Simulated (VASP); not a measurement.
# MgSe (lda) (R3m) in VASP: notebook, part 2 of 2

VASP 6.6.1.

### 5 Single point, LDA

This run uses another cell than the first one, of 25.60 Å³/atom, 0.998 times its volume.

The input, INCAR:

```
PREC     = Accurate       # precision mode
ENCUT    = 600            # plane-wave cutoff, eV
EDIFF    = 1E-6           # SCF threshold, eV
ISMEAR   = 0              # smearing method
SIGMA    = 0.01           # smearing width, eV
LREAL    = F              # projectors in reciprocal space
LASPH    = T              # aspherical terms in the spheres
NELM     = 120            # most SCF steps
ALGO     = Normal         # electronic algorithm
ISIF     = 2              # what is computed and relaxed
LWAVE    = F              # write WAVECAR
LCHARG   = F              # write CHGCAR
NBANDS   = 11             # bands
GGA_COMPAT= F
```

The input, KPOINTS:

```
regular mesh
0
Gamma
  6 6 6
```

The input, POSCAR:

```
MgSe
1.0
   -0.0355654636      2.9295603940      2.9295603940
    2.9295603940     -0.0355654636      2.9295603940
    2.9295603940      2.9295603940     -0.0355654636
Mg Se
1 1
Direct
   -0.0011678150     -0.0011678150     -0.0011678150
    0.2511678150      0.2511678150      0.2511678150
```

Potentials or basis: VASP PAW LDA potentials, release 64 (Mg, Se).

Run with:

```sh
$ cat potpaw_LDA.64/Mg/POTCAR potpaw_LDA.64/Se/POTCAR > POTCAR
$ mpirun -np 1 vasp_std > vasp.out
```

OUTCAR:

```text
PREC = Accurate
   ENCUT = 600
   EDIFF = 1E-6
   ISMEAR = 0
   LREAL = F
   LASPH = T
   NELM = 120
   ISIF = 2

 ion  position               nearest neighbor table
   1  0.999  0.999  0.999-   2 2.55   2 2.56   2 2.56   2 2.56
   2  0.251  0.251  0.251-   1 2.55   1 2.56   1 2.56   1 2.56

  LATTYP: Found a trigonal (rhomboedric) cell.
 ALAT       =     4.1431766926
 COS(alpha) =     0.4878238462

  Lattice vectors:

 A1 = (  -0.0355654636,   2.9295603940,   2.9295603940)
 A2 = (   2.9295603940,  -0.0355654636,   2.9295603940)
 A3 = (   2.9295603940,   2.9295603940,  -0.0355654636)

Analysis of symmetry for initial positions (statically):
=====================================================================
 Subroutine PRICEL returns:
 Original cell was already a primitive cell.

 Routine SETGRP: Setting up the symmetry group for a
 trigonal (rhombohedral) supercell.

 Subroutine GETGRP returns: Found  6 space group operations
 (whereof  6 operations were pure point group operations)
 out of a pool of 12 trial point group operations.

The static configuration has the point symmetry C_3v.

Analysis of symmetry for dynamics (positions and initial velocities):
=====================================================================
 Subroutine PRICEL returns:
 Original cell was already a primitive cell.

 Routine SETGRP: Setting up the symmetry group for a
 trigonal (rhombohedral) supercell.

 Subroutine GETGRP returns: Found  6 space group operations
 (whereof  6 operations were pure point group operations)
 out of a pool of 12 trial point group operations.

The dynamic configuration has the point symmetry C_3v.

 Subroutine INISYM returns: Found  6 space group operations
 (whereof  6 operations are pure point group operations),
 and found     1 'primitive' translations

----------------------------------------------------------------------------------------

                                     Primitive cell

  volume of cell :      51.2005

  direct lattice vectors                    reciprocal lattice vectors
    -0.035565464  2.929560394  2.929560394    -0.167597072  0.169656740  0.169656740
     2.929560394 -0.035565464  2.929560394     0.169656740 -0.167597072  0.169656740
     2.929560394  2.929560394 -0.035565464     0.169656740  0.169656740 -0.167597072

  length of vectors
     4.143176693  4.143176693  4.143176693     0.292669776  0.292669776  0.292669776

  position of ions in fractional coordinates (direct lattice)
     0.998832185  0.998832185  0.998832185
     0.251167815  0.251167815  0.251167815

  ion indices of the primitive-cell ions
   primitive index   ion index
                 1           1
                 2           2

----------------------------------------------------------------------------------------

 KPOINTS: regular mesh

Automatic generation of k-mesh.
 Grid dimensions read from file:
 generate k-points for:    6    6    6

 Generating k-lattice:

  Cartesian coordinates                     Fractional coordinates (reciprocal lattice)
    -0.027932845  0.028276123  0.028276123     0.166666667 -0.000000000 -0.000000000
[... 21 lines left out ...]
  0.333333  0.166667  0.000000     12.000000
[... 16 lines left out ...]
  0.500000  0.500000  0.166667      6.000000
 -0.333333  0.500000  0.166667     12.000000
 [... further k-points ...]
   k-points           NKPTS =     32   k-points in BZ     NKDIM =     32   number of bands    NBANDS=     11
   number of dos      NEDOS =    301   number of ions     NIONS =      2
   total plane-waves  NPLWV =  46656
   dimension x,y,z NGX =    36 NGY =   36 NGZ =   36
   dimension x,y,z NGXF=    72 NGYF=   72 NGZF=   72
   ions per type =               1   1
   NGX,Y,Z   is equivalent  to a cutoff of  14.45, 14.45, 14.45 a.u.
   NGXF,Y,Z  is equivalent  to a cutoff of  28.89, 28.89, 28.89 a.u.
 SYSTEM =  unknown system
   PREC   = accura    normal or accurate (medium, high low for compatibility)
   ISTART =      0    job   : 0-new  1-cont  2-samecut
   ICHARG =      2    charge: 1-file 2-atom 10-const
   ISPIN  =      1    spin polarized calculation?
   LNONCOLLINEAR =      F non collinear calculations
   LSORBIT =      F    spin-orbit coupling
   LASPH  =      T    aspherical Exc in radial PAW
   ENCUT  =  600.0 eV  44.10 Ry    6.64 a.u.   8.27  8.27  8.27*2*pi/ulx,y,z
   NELM   =    120;   NELMIN=  2; NELMDL= -5     # of ELM steps
   EDIFF  = 0.1E-05   stopping-criterion for ELM
   LREAL  =      F    real-space projection
   EDIFFG = 0.1E-04   stopping-criterion for IOM
   NSW    =      0    number of steps for IOM
   IBRION =     -1    ionic relax: 0-MD 1-quasi-New 2-CG
   NFREE  =      0    steps in history (QN), initial steepest desc. (CG)
   ISIF   =      2    stress and relaxation
   ISYM   =      2    0-nonsym 1-usesym 2-fastsym
   POTIM  = 0.5000    time-step for ionic-motion
   TEBEG  =    0.0;   TEEND  =   0.0 temperature during run
   PSTRESS=    0.0 pullay stress
   NELECT =       8.0000    total number of electrons
   NUPDOWN=      -1.0000    fix difference up-down
   EMIN   =  10.00;   EMAX   =-10.00  energy-range for DOS
   EFERMI =   0.00;   METHOD = LEGACY
   ISMEAR =     0;   SIGMA  =   0.01  broadening in eV -4-tet -1-fermi 0-gaus
   EFERMI_NEDOS =   21; number of points for ismear=-14 and -15
   IALGO  =     38    algorithm
   IMIX   =      4    mixing-type and parameters
     AMIX     =   0.40;   BMIX     =  1.00
     AMIX_MAG =   1.60;   BMIX_MAG =  1.00
  volume/ion in A,a.u.               =      25.60       172.76
  Fermi-wavevector in a.u.,A,eV,Ry     =   0.881752  1.666271 10.578358  0.777487
  Thomas-Fermi vector in A             =   2.002291
   LORBIT       =      0    0 simple, 1 ext, 2 COOP (PROOUT), +10 PAW based schemes
   GGA     = CA    functional components
   LHFCALC =     F    Hartree Fock is set to
   AEXX    =    0.0000 exact exchange contribution
   IVDW    =     0    specifies the selected vdW correction
   LEPSILON=     F    determine dielectric tensor
   LRPA    =     F    only Hartree local field effects (RPA)
 non-spin polarized calculation
 Gauss-broadening in eV      SIGMA  =   0.01
  energy-cutoff  :      600.00
  volume of cell :       51.20
 maximum number of plane-waves:      1729
 NGX is ok and might be reduce to    36
   NGX = 17   NGY = 17   NGZ = 17

 number of electron       8.0000000 magnetization

 Free energy of the ion-electron system (eV)
  ---------------------------------------------------
  ext. energy  EPLUGINS =         0.00000000
  ---------------------------------------------------
  free energy    TOTEN  =        -8.46614099 eV

  energy without entropy =       -8.46614099  energy(sigma->0) =       -8.46614099

 E-fermi :   0.8710     XC(G=0):  -8.6159

 val. band max:        0.8069288665   @ k =   0.0000   0.0000   0.0000
 cond. band min:       3.2424908636   @ k =   0.0000   0.0000   0.0000
 fundamental gap:      2.4355619970
 Fermi energy:         0.8710287280

 k-point     1 :       0.0000    0.0000    0.0000
  band No.  band energies     occupation
      1     -10.9955      2.00000
      2       0.6975      2.00000
      3       0.6975      2.00000
      4       0.8069      2.00000
      5       3.2425      0.00000
      6       7.7087      0.00000
      7       7.7087      0.00000
      8       7.9404      0.00000
      9      11.0394      0.00000
     10      11.0394      0.00000
     11      12.2853      0.00000
[... 309 lines left out ...]
 k-point    24 :      -0.3333    0.5000    0.1667
  band No.  band energies     occupation
      1     -10.1996      2.00000
      2      -2.0353      2.00000
      3      -0.9891      2.00000
      4      -0.6719      2.00000
      5       5.1500      0.00000
      6       6.7893      0.00000
      7       9.1118      0.00000
      8       9.5974      0.00000
      9      12.1418      0.00000
     10      13.6735      0.00000
     11      14.3082      0.00000

 [... further k-points ...]

------------------------ aborting loop because EDIFF is reached ----------------------------------------

  FORCE on cell =-STRESS in cart. coord.  units (eV):
  Direction    XX          YY          ZZ          XY          YZ          ZX
  --------------------------------------------------------------------------------------
  -------------------------------------------------------------------------------------
  Total       -0.2337694     -0.2337694     -0.2337694      0.0917459      0.0917459      0.0917459
  in kB       -7.3151576     -7.3151576     -7.3151576      2.8709319      2.8709319      2.8709319
  external PRESSURE =      -7.3151576 kB  Pullay stress =       0.0000000 kB

 VOLUME and BASIS-vectors are now :
 -----------------------------------------------------------------------------
  energy-cutoff  :      600.00
  volume of cell :       51.20
      direct lattice vectors                 reciprocal lattice vectors
    -0.035565464  2.929560394  2.929560394    -0.167597072  0.169656740  0.169656740
     2.929560394 -0.035565464  2.929560394     0.169656740 -0.167597072  0.169656740
     2.929560394  2.929560394 -0.035565464     0.169656740  0.169656740 -0.167597072

 POSITION                                       TOTAL-FORCE (eV/Angst)
 -----------------------------------------------------------------------------------
      5.81675      5.81675      5.81675        -0.002456     -0.002456     -0.002456
      1.46269      1.46269      1.46269         0.002456      0.002456      0.002456
 -----------------------------------------------------------------------------------
    total drift:                               -0.000077     -0.000077     -0.000077

  FREE ENERGIE OF THE ION-ELECTRON SYSTEM (eV)
  ---------------------------------------------------
  free  energy   TOTEN  =        -8.4661409933 eV

  energy  without entropy=       -8.4661409933  energy(sigma->0) =       -8.46614099
```

Wall time 19 s (1 thread of AMD EPYC 7R13 (Zen 3), shared host); peak memory 0.15 GiB.

What came out:

| Quantity | Value |
| --- | --- |
| Free energy | -8.4661 eV |
| Pressure | -0.7 GPa |
| Largest force | 0.004 eV/Å |
| Band gap on the k mesh | 2.44 eV, direct |

Forces on the atoms (eV/Å):
```
Mg  -0.002 -0.002 -0.002
Se   0.002  0.002  0.002
```

Stress tensor (GPa, compression positive):
```
-0.73  0.29  0.29
 0.29 -0.73  0.29
 0.29  0.29 -0.73
```

As with any semilocal functional, this LDA gap is likely too small.

### 6 Single point, LDA

This run uses another cell than the first one, of 25.60 Å³/atom, 0.998 times its volume.

The input, INCAR:

```
SYSTEM = MgSe
PREC = Accurate ; ENCUT = 600
EDIFF = 1E-6 ; ISMEAR = 0
SIGMA = 0.01 ; LREAL = .FALSE.
LASPH = .TRUE. ; NELM = 120
ALGO = Normal ; ISIF = 2
LWAVE = .FALSE. ; LCHARG = .FALSE.
NBANDS = 11 ; GGA_COMPAT = .FALSE.
```

The input, KPOINTS:

```
regular mesh
0
G
  6 6 6
  0 0 0
```

POSCAR is that of step 5.

Potentials or basis: VASP PAW LDA potentials, release 64 (Mg, Se).

Run with:

```sh
$ cat potpaw_LDA.64/Mg/POTCAR potpaw_LDA.64/Se/POTCAR > POTCAR
$ mpirun -np 1 vasp_std > vasp.out
```

OUTCAR:

```text
SYSTEM = MgSe
   PREC = Accurate
   ENCUT = 600
   EDIFF = 1E-6
   ISMEAR = 0
   LREAL = .FALSE.
   LASPH = .TRUE.
   NELM = 120
   ISIF = 2

 ion  position               nearest neighbor table
   1  0.999  0.999  0.999-   2 2.55   2 2.56   2 2.56   2 2.56
   2  0.251  0.251  0.251-   1 2.55   1 2.56   1 2.56   1 2.56

  LATTYP: Found a trigonal (rhomboedric) cell.
 ALAT       =     4.1431766926
 COS(alpha) =     0.4878238462

  Lattice vectors:

 A1 = (  -0.0355654636,   2.9295603940,   2.9295603940)
 A2 = (   2.9295603940,  -0.0355654636,   2.9295603940)
 A3 = (   2.9295603940,   2.9295603940,  -0.0355654636)

Analysis of symmetry for initial positions (statically):
=====================================================================
 Subroutine PRICEL returns:
 Original cell was already a primitive cell.

 Routine SETGRP: Setting up the symmetry group for a
 trigonal (rhombohedral) supercell.

 Subroutine GETGRP returns: Found  6 space group operations
 (whereof  6 operations were pure point group operations)
 out of a pool of 12 trial point group operations.

The static configuration has the point symmetry C_3v.

Analysis of symmetry for dynamics (positions and initial velocities):
=====================================================================
 Subroutine PRICEL returns:
 Original cell was already a primitive cell.

 Routine SETGRP: Setting up the symmetry group for a
 trigonal (rhombohedral) supercell.

 Subroutine GETGRP returns: Found  6 space group operations
 (whereof  6 operations were pure point group operations)
 out of a pool of 12 trial point group operations.

The dynamic configuration has the point symmetry C_3v.

 Subroutine INISYM returns: Found  6 space group operations
 (whereof  6 operations are pure point group operations),
 and found     1 'primitive' translations

----------------------------------------------------------------------------------------

                                     Primitive cell
[... 119 lines left out ...]
   IVDW    =     0    specifies the selected vdW correction
   LEPSILON=     F    determine dielectric tensor
   LRPA    =     F    only Hartree local field effects (RPA)
 non-spin polarized calculation
 Gauss-broadening in eV      SIGMA  =   0.01
  energy-cutoff  :      600.00
  volume of cell :       51.20
 maximum number of plane-waves:      1729
 NGX is ok and might be reduce to    36
   NGX = 17   NGY = 17   NGZ = 17

 number of electron       8.0000000 magnetization

 Free energy of the ion-electron system (eV)
  ---------------------------------------------------
  ext. energy  EPLUGINS =         0.00000000
  ---------------------------------------------------
  free energy    TOTEN  =        -8.46614099 eV

  energy without entropy =       -8.46614099  energy(sigma->0) =       -8.46614099

 E-fermi :   0.8710     XC(G=0):  -8.6159

 val. band max:        0.8069288665   @ k =   0.0000   0.0000   0.0000
 cond. band min:       3.2424908636   @ k =   0.0000   0.0000   0.0000
 fundamental gap:      2.4355619970
 Fermi energy:         0.8710287280

 k-point     1 :       0.0000    0.0000    0.0000
  band No.  band energies     occupation
      1     -10.9955      2.00000
      2       0.6975      2.00000
      3       0.6975      2.00000
      4       0.8069      2.00000
      5       3.2425      0.00000
      6       7.7087      0.00000
      7       7.7087      0.00000
      8       7.9404      0.00000
      9      11.0394      0.00000
     10      11.0394      0.00000
     11      12.2853      0.00000
[... 309 lines left out ...]
 k-point    24 :      -0.3333    0.5000    0.1667
  band No.  band energies     occupation
      1     -10.1996      2.00000
      2      -2.0353      2.00000
      3      -0.9891      2.00000
      4      -0.6719      2.00000
      5       5.1500      0.00000
      6       6.7893      0.00000
      7       9.1118      0.00000
      8       9.5974      0.00000
      9      12.1418      0.00000
     10      13.6735      0.00000
     11      14.3082      0.00000

 [... further k-points ...]

------------------------ aborting loop because EDIFF is reached ----------------------------------------

  FORCE on cell =-STRESS in cart. coord.  units (eV):
  Direction    XX          YY          ZZ          XY          YZ          ZX
  --------------------------------------------------------------------------------------
  -------------------------------------------------------------------------------------
  Total       -0.2337694     -0.2337694     -0.2337694      0.0917459      0.0917459      0.0917459
  in kB       -7.3151576     -7.3151576     -7.3151576      2.8709319      2.8709319      2.8709319
  external PRESSURE =      -7.3151576 kB  Pullay stress =       0.0000000 kB

 VOLUME and BASIS-vectors are now :
 -----------------------------------------------------------------------------
  energy-cutoff  :      600.00
  volume of cell :       51.20
      direct lattice vectors                 reciprocal lattice vectors
    -0.035565464  2.929560394  2.929560394    -0.167597072  0.169656740  0.169656740
     2.929560394 -0.035565464  2.929560394     0.169656740 -0.167597072  0.169656740
     2.929560394  2.929560394 -0.035565464     0.169656740  0.169656740 -0.167597072

 POSITION                                       TOTAL-FORCE (eV/Angst)
 -----------------------------------------------------------------------------------
      5.81675      5.81675      5.81675        -0.002456     -0.002456     -0.002456
      1.46269      1.46269      1.46269         0.002456      0.002456      0.002456
 -----------------------------------------------------------------------------------
    total drift:                               -0.000077     -0.000077     -0.000077

  FREE ENERGIE OF THE ION-ELECTRON SYSTEM (eV)
  ---------------------------------------------------
  free  energy   TOTEN  =        -8.4661409933 eV

  energy  without entropy=       -8.4661409933  energy(sigma->0) =       -8.46614099
```

Wall time 18 s (1 thread of AMD EPYC 7R13 (Zen 3), shared host); peak memory 0.15 GiB.

Results:

```
Free energy            : -8.4661 eV
Pressure               : -0.7 GPa
Largest force          : 0.004 eV/Å
Band gap on the k mesh : 2.44 eV, direct
```

Forces on the atoms (eV/Å):
```
Mg  -0.002 -0.002 -0.002
Se   0.002  0.002  0.002
```

As with any semilocal functional, this LDA gap is likely too small.

### 7 Overview

```csv
cell,smearing,gap on the mesh (eV),pressure (GPa)
"a = 4.149 Å, angles 60.7°, 2 atoms",gaussian 0.02 eV,2.44,-0.8
"a = 4.146 Å, angles 60.8°, 2 atoms",gaussian 0.02 eV,2.44,-0.8
"a = 4.143 Å, angles 60.8°, 2 atoms",gaussian 0.02 eV,2.44,-0.7
"a = 4.143 Å, angles 60.8°, 2 atoms",gaussian 0.01 eV,2.44,-0.7
```

Alike in all rows: task single point; level LDA; potentials or basis VASP PAW LDA potentials, release 64 (Mg, Se); no spin polarisation; k mesh 6 × 6 × 6; cutoff (eV) 600.

Absolute energies hang on the potentials; compare differences alone.
